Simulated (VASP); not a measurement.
# Sb in VASP: notebook

Runs on Sb. Level: revPBE+D3(BJ). Tasks: single point.

Program: VASP 6.6.1. These are calculated values, not measurements. Logs are shortened: lines on timing, memory, paths and dates and some standing lists are left out, and cuts for length are marked.

### Step 1. The cell of the first run

The cell holds a sheet with vacuum, 2 atoms: a = 4.080 Å, b = 4.080 Å, c = 15.650 Å, α = 90.00°, β = 90.00°, γ = 120.00°.

### Step 2. Single point, revPBE+D3(BJ)

INCAR

```
SYSTEM = Sb
ALGO = Normal
DIPOL = 0.5 0.5 0.500
EDIFF = 1E-6
ENCUT = 400
GGA = RE
GGA_COMPAT = .FALSE.
IDIPOL = 3
ISIF = 2
ISMEAR = 0
IVDW = 12
LASPH = .TRUE.
LCHARG = .FALSE.
LDIPOL = .TRUE.
LREAL = .FALSE.
LWAVE = .FALSE.
NBANDS = 12
NELM = 120
NELMDL = -8
PREC = Accurate
SIGMA = 0.03
```

KPOINTS

```
k-points
0
G
  12 12 1
  0 0 0
```

POSCAR

```
Sb
1.0
    4.0800000000      0.0000000000      0.0000000000
   -2.0400000000      3.5333836474      0.0000000000
    0.0000000000      0.0000000000     15.6500000000
Sb
2
Direct
    0.3333330000      0.6666670000      0.4472843450
    0.6666670000      0.3333330000      0.5527156550
```

Potentials or basis: VASP PAW PBE potentials, release 64 (Sb).

On the command line:

```console
> cat potpaw_PBE.64/Sb/POTCAR > POTCAR
> mpirun -np 1 vasp_std > vasp.out
```

OUTCAR:

```text
SYSTEM = Sb
   EDIFF = 1E-6
   ENCUT = 400
   GGA = RE
   ISIF = 2
   ISMEAR = 0
   IVDW = 12
   LASPH = .TRUE.
   LREAL = .FALSE.
   NELM = 120
   NELMDL = -8
   PREC = Accurate
 IVDW          = 12

 ion  position               nearest neighbor table
   1  0.333  0.667  0.447-   2 2.88   2 2.88   2 2.88
   2  0.667  0.333  0.553-   1 2.88   1 2.88   1 2.88

  LATTYP: Found a hexagonal cell.
 ALAT       =     4.0800000000
 C/A-ratio  =     3.8357843137

  Lattice vectors:

 A1 = (   4.0800000000,   0.0000000000,   0.0000000000)
 A2 = (  -2.0400000000,   3.5333836474,   0.0000000000)
 A3 = (   0.0000000000,   0.0000000000,  15.6500000000)

Analysis of symmetry for initial positions (statically):
=====================================================================
 Subroutine PRICEL returns:
 Original cell was already a primitive cell.

 Routine SETGRP: Setting up the symmetry group for a
 hexagonal supercell.

 Subroutine GETGRP returns: Found 12 space group operations
 (whereof 12 operations were pure point group operations)
 out of a pool of 24 trial point group operations.

The static configuration has the point symmetry D_3d.

Analysis of symmetry for dynamics (positions and initial velocities):
=====================================================================
 Subroutine PRICEL returns:
 Original cell was already a primitive cell.

 Routine SETGRP: Setting up the symmetry group for a
 hexagonal supercell.

 Subroutine GETGRP returns: Found 12 space group operations
 (whereof 12 operations were pure point group operations)
 out of a pool of 24 trial point group operations.

The dynamic configuration has the point symmetry D_3d.

 Subroutine INISYM returns: Found 12 space group operations
 (whereof 12 operations are pure point group operations),
 and found     1 'primitive' translations

----------------------------------------------------------------------------------------

                                     Primitive cell

  volume of cell :     225.6136

  direct lattice vectors                    reciprocal lattice vectors
     4.080000000  0.000000000  0.000000000     0.245098039  0.141507419  0.000000000
    -2.040000000  3.533383647  0.000000000     0.000000000  0.283014838  0.000000000
     0.000000000  0.000000000 15.650000000     0.000000000  0.000000000  0.063897764

  length of vectors
     4.080000000  4.080000000 15.650000000     0.283014838  0.283014838  0.063897764

  position of ions in fractional coordinates (direct lattice)
     0.333333000  0.666667000  0.447284345
     0.666667000  0.333333000  0.552715655

  ion indices of the primitive-cell ions
   primitive index   ion index
                 1           1
                 2           2

----------------------------------------------------------------------------------------

 KPOINTS: k-points

Automatic generation of k-mesh.
 Grid dimensions read from file:
 generate k-points for:   12   12    1

 Generating k-lattice:

  Cartesian coordinates                     Fractional coordinates (reciprocal lattice)
     0.020424837  0.011792285  0.000000000     0.083333333 -0.000000000  0.000000000
     0.000000000  0.023584570  0.000000000     0.000000000  0.083333333  0.000000000
     0.000000000  0.000000000  0.063897764     0.000000000  0.000000000  1.000000000

  Length of vectors
     0.023584570  0.023584570  0.063897764

  Shift w.r.t. Gamma in fractional coordinates (k-lattice)
     0.000000000  0.000000000  0.000000000

 Subroutine IBZKPT returns following result:
 ===========================================

 Found     19 irreducible k-points:

 Following reciprocal coordinates:
            Coordinates               Weight
  0.000000  0.000000  0.000000      1.000000
  0.083333  0.000000  0.000000      6.000000
  0.166667  0.000000  0.000000      6.000000
  0.250000  0.000000  0.000000      6.000000
  0.333333  0.000000  0.000000      6.000000
  0.416667  0.000000  0.000000      6.000000
[... 11 lines left out ...]
  0.333333  0.250000  0.000000     12.000000
  0.333333  0.333333  0.000000      2.000000
   k-points           NKPTS =     19   k-points in BZ     NKDIM =     19   number of bands    NBANDS=     12
   number of dos      NEDOS =    301   number of ions     NIONS =      2
   total plane-waves  NPLWV =  84672
   dimension x,y,z NGX =    28 NGY =   28 NGZ =  108
   dimension x,y,z NGXF=    56 NGYF=   56 NGZF=  216
   ions per type =               2
   NGX,Y,Z   is equivalent  to a cutoff of  11.41, 11.41, 11.47 a.u.
   NGXF,Y,Z  is equivalent  to a cutoff of  22.82, 22.82, 22.95 a.u.
 SYSTEM =  Sb
   PREC   = accura    normal or accurate (medium, high low for compatibility)
   ISTART =      0    job   : 0-new  1-cont  2-samecut
   ICHARG =      2    charge: 1-file 2-atom 10-const
   ISPIN  =      1    spin polarized calculation?
   LNONCOLLINEAR =      F non collinear calculations
   LSORBIT =      F    spin-orbit coupling
   LASPH  =      T    aspherical Exc in radial PAW
   ENCUT  =  400.0 eV  29.40 Ry    5.42 a.u.   6.65  6.65 25.52*2*pi/ulx,y,z
   NELM   =    120;   NELMIN=  2; NELMDL= -8     # of ELM steps
   EDIFF  = 0.1E-05   stopping-criterion for ELM
   LREAL  =      F    real-space projection
   EDIFFG = 0.1E-04   stopping-criterion for IOM
   NSW    =      0    number of steps for IOM
   IBRION =     -1    ionic relax: 0-MD 1-quasi-New 2-CG
   NFREE  =      0    steps in history (QN), initial steepest desc. (CG)
   ISIF   =      2    stress and relaxation
   ISYM   =      2    0-nonsym 1-usesym 2-fastsym
   POTIM  = 0.5000    time-step for ionic-motion
   TEBEG  =    0.0;   TEEND  =   0.0 temperature during run
   PSTRESS=    0.0 pullay stress
   NELECT =      10.0000    total number of electrons
   NUPDOWN=      -1.0000    fix difference up-down
   EMIN   =  10.00;   EMAX   =-10.00  energy-range for DOS
   EFERMI =   0.00;   METHOD = LEGACY
   ISMEAR =     0;   SIGMA  =   0.03  broadening in eV -4-tet -1-fermi 0-gaus
   EFERMI_NEDOS =   21; number of points for ismear=-14 and -15
   IALGO  =     38    algorithm
   IMIX   =      4    mixing-type and parameters
     AMIX     =   0.40;   BMIX     =  1.00
     AMIX_MAG =   1.60;   BMIX_MAG =  1.00
  volume/ion in A,a.u.               =     112.81       761.26
  Fermi-wavevector in a.u.,A,eV,Ry     =   0.579366  1.094843  4.567000  0.335665
  Thomas-Fermi vector in A             =   1.623044
   LORBIT       =      0    0 simple, 1 ext, 2 COOP (PROOUT), +10 PAW based schemes
   GGA     = RE    functional components
   LHFCALC =     F    Hartree Fock is set to
   AEXX    =    0.0000 exact exchange contribution
   IVDW    =    12    specifies the selected vdW correction
   LEPSILON=     F    determine dielectric tensor
   LRPA    =     F    only Hartree local field effects (RPA)
 non-spin polarized calculation
 Gauss-broadening in eV      SIGMA  =   0.03
  energy-cutoff  :      400.00
  volume of cell :      225.61
 maximum number of plane-waves:      4137
 NGX is ok and might be reduce to    28

 dipolmoment           0.000000      0.000000     -0.000000 electrons x Angstroem

 number of electron      10.0000000 magnetization

 dipolmoment           0.000000      0.000000      0.000000 electrons x Angstroem

 Free energy of the ion-electron system (eV)
  ---------------------------------------------------
  ext. energy  EPLUGINS =         0.00000000
  ---------------------------------------------------
  free energy    TOTEN  =        -7.62724270 eV

  energy without entropy =       -7.62724270  energy(sigma->0) =       -7.62724270

 E-fermi :  -1.4641     XC(G=0):  -3.4386

 val. band max:       -1.6187455923   @ k =   0.0000   0.0000   0.0000
 cond. band min:      -0.3693764431   @ k =   0.3333   0.0000   0.0000
 fundamental gap:      1.2493691492
 Fermi energy:        -1.4640513775

 k-point     1 :       0.0000    0.0000    0.0000
  band No.  band energies     occupation
      1     -13.0406      2.00000
      2      -7.9976      2.00000
      3      -2.3336      2.00000
      4      -1.6188      2.00000
      5      -1.6187      2.00000
      6       0.0482      0.00000
      7       1.1787      0.00000
      8       1.1787      0.00000
      9       2.6070      0.00000
     10       2.6116      0.00000
     11       4.2636      0.00000
     12       5.0986      0.00000

 k-point     2 :       0.0833    0.0000    0.0000
  band No.  band energies     occupation
      1     -12.9650      2.00000
      2      -7.9902      2.00000
      3      -2.3577      2.00000
      4      -2.2992      2.00000
      5      -1.7951      2.00000
      6       0.5203      0.00000
      7       1.1069      0.00000
      8       1.3468      0.00000
      9       2.6945      0.00000
     10       2.7183      0.00000
     11       4.3265      0.00000
     12       5.1804      0.00000

 k-point     3 :       0.1667    0.0000    0.0000
  band No.  band energies     occupation
      1     -12.7404      2.00000
      2      -8.0025      2.00000
      3      -3.4625      2.00000
      4      -2.2301      2.00000
      5      -2.1851      2.00000
      6       0.1666      0.00000
      7       1.6683      0.00000
      8       1.7189      0.00000
      9       2.9027      0.00000
     10       3.0274      0.00000
     11       4.3702      0.00000
     12       5.1228      0.00000
[... 211 lines left out ...]
 k-point    18 :       0.3333    0.2500    0.0000
  band No.  band energies     occupation
      1     -10.6662      2.00000
      2      -9.6764      2.00000
      3      -5.0728      2.00000
      4      -3.8642      2.00000
      5      -3.1574      2.00000
      6       0.0117      0.00000
      7       1.5622      0.00000
      8       2.0612      0.00000
      9       4.6540      0.00000
     10       5.1980      0.00000
     11       5.4386      0.00000
     12       5.7792      0.00000

 k-point    19 :       0.3333    0.3333    0.0000
  band No.  band energies     occupation
      1     -10.1592      2.00000
      2     -10.1592      2.00000
      3      -5.2478      2.00000
      4      -3.5033      2.00000
      5      -3.5033      2.00000
      6      -0.1910      0.00000
      7       1.9406      0.00000
      8       1.9406      0.00000
      9       4.9973      0.00000
     10       5.7261      0.00000
     11       5.7261      0.00000
     12       6.1610      0.00000

------------------------ aborting loop because EDIFF is reached ----------------------------------------

 vacuum level on the upper side and lower side of the slab       (xc-potential included)        -0.178        -0.178

 Edisp (eV)   -0.91468

 E8    (eV) :    -0.6809

  FORCE on cell =-STRESS in cart. coord.  units (eV):
  Direction    XX          YY          ZZ          XY          YZ          ZX
  --------------------------------------------------------------------------------------
  -------------------------------------------------------------------------------------
  Total      -0.16050    -0.16050     0.17170     0.00000     0.00000     0.00000
  in kB      -1.13975    -1.13975     1.21929     0.00000     0.00000     0.00000
  external pressure =       -0.35 kB  Pullay stress =        0.00 kB

 VOLUME and BASIS-vectors are now :
 -----------------------------------------------------------------------------
  energy-cutoff  :      400.00
  volume of cell :      225.61
      direct lattice vectors                 reciprocal lattice vectors
     4.080000000  0.000000000  0.000000000     0.245098039  0.141507419  0.000000000
    -2.040000000  3.533383647  0.000000000     0.000000000  0.283014838  0.000000000
     0.000000000  0.000000000 15.650000000     0.000000000  0.000000000  0.063897764

 POSITION                                       TOTAL-FORCE (eV/Angst)
 -----------------------------------------------------------------------------------
     -0.00000      2.35559      7.00000         0.000000      0.000000     -0.113594
      2.04000      1.17779      8.65000        -0.000000     -0.000000      0.113594
 -----------------------------------------------------------------------------------
    total drift:                                0.000000     -0.000000      0.000000

  FREE ENERGIE OF THE ION-ELECTRON SYSTEM (eV)
  ---------------------------------------------------
  free  energy   TOTEN  =        -8.5419253994 eV

  energy  without entropy=       -8.5419253994  energy(sigma->0) =       -8.54192540

 vacuum level on the upper side and lower side of the slab         2.886         2.886
```

It took 71 s on 1 thread of Intel Xeon 8259CL, shared host; peak memory 0.27 GiB.

What came out:

- Free energy: -8.5419 eV
- Largest force: 0.114 eV/Å
- Band gap on the k mesh: 1.25 eV (least direct gap 1.67 eV)
- Dispersion energy per atom: -0.457 eV

Forces in eV/Å, atoms in the order of the input:
```
Sb   0.000  0.000 -0.114
Sb   0.000  0.000  0.114
```

Levels at points of the mesh, in eV from the valence-band top:
| k point | band 3 | band 4 | band 5 | band 6 | band 7 | band 8 |
| --- | --- | --- | --- | --- | --- | --- |
| (0.00, 0.00, 0.00) | -0.71 | 0.00 | 0.00 | 1.67 | 2.80 | 2.80 |
| (0.50, 0.00, 0.00) | -3.05 | -1.60 | -1.56 | 1.62 | 2.38 | 3.54 |

Caveat: the PAW data sets were made with another functional, which shifts forces and pressure a little; spin-orbit coupling is left out, which moves the levels of the heavy elements.

### Step 3. Single point, revPBE+D3(BJ)

This run uses another cell than the first one.

INCAR

```
PREC     = Accurate       # precision mode
ENCUT    = 400            # plane-wave cutoff, eV
EDIFF    = 1E-6           # SCF threshold, eV
ISMEAR   = 0              # smearing method
SIGMA    = 0.03           # smearing width, eV
LREAL    = F              # projectors in reciprocal space
LASPH    = T              # aspherical terms in the spheres
NELM     = 120            # most SCF steps
ALGO     = Normal         # electronic algorithm
ISIF     = 2              # what is computed and relaxed
LWAVE    = F              # write WAVECAR
LCHARG   = T              # write CHGCAR
LDIPOL   = T            
IDIPOL   = 3            
DIPOL    = 0.5 0.5 0.289
GGA      = RE             # functional
IVDW     = 12             # dispersion correction
LELF     = T              # ELF
LVHAR    = T            
LVACPOTAV= T            
NBANDS   = 12             # bands
GGA_COMPAT= F            
NELMDL   = -8
```

KPOINTS

```
regular mesh
0
Gamma
  12 12 1
```

POSCAR

```
Sb
1.0
    4.0587742561      0.0000000000      0.0000000000
   -2.0293871280      3.5150016140      0.0000000000
    0.0000000000      0.0000000000     27.1000000030
Sb
2
Direct
    0.3333333333      0.6666666667      0.2580857521
    0.6666666667      0.3333333333      0.3194050228
```

Potentials or basis: VASP PAW PBE potentials, release 64 (Sb).

On the command line:

```console
> cat potpaw_PBE.64/Sb/POTCAR > POTCAR
> mpirun -np 1 vasp_std > vasp.out
```

Run time: 2.4 min. Hardware: 1 thread of Intel Xeon 8259CL, shared host; peak memory 0.36 GiB.

Results (log left out):

* Free energy: -8.5414 eV
* Largest force: 0.076 eV/Å
* Band gap on the k mesh: 1.18 eV (least direct gap 1.69 eV)
* Dispersion energy per atom: -0.461 eV

Forces on the atoms (eV/Å):
```
Sb   0.000  0.000 -0.076
Sb   0.000  0.000  0.076
```

Levels at points of the mesh, in eV from the valence-band top:
```csv
k point,band 3,band 4,band 5,band 6,band 7,band 8
"(0.00, 0.00, 0.00)",-0.84,0.00,0.00,1.69,2.78,2.78
"(0.50, 0.00, 0.00)",-3.15,-1.66,-1.63,1.58,2.27,3.48
```

Caveat: the PAW data sets were made with another functional, which shifts forces and pressure a little; spin-orbit coupling is left out, which moves the levels of the heavy elements.
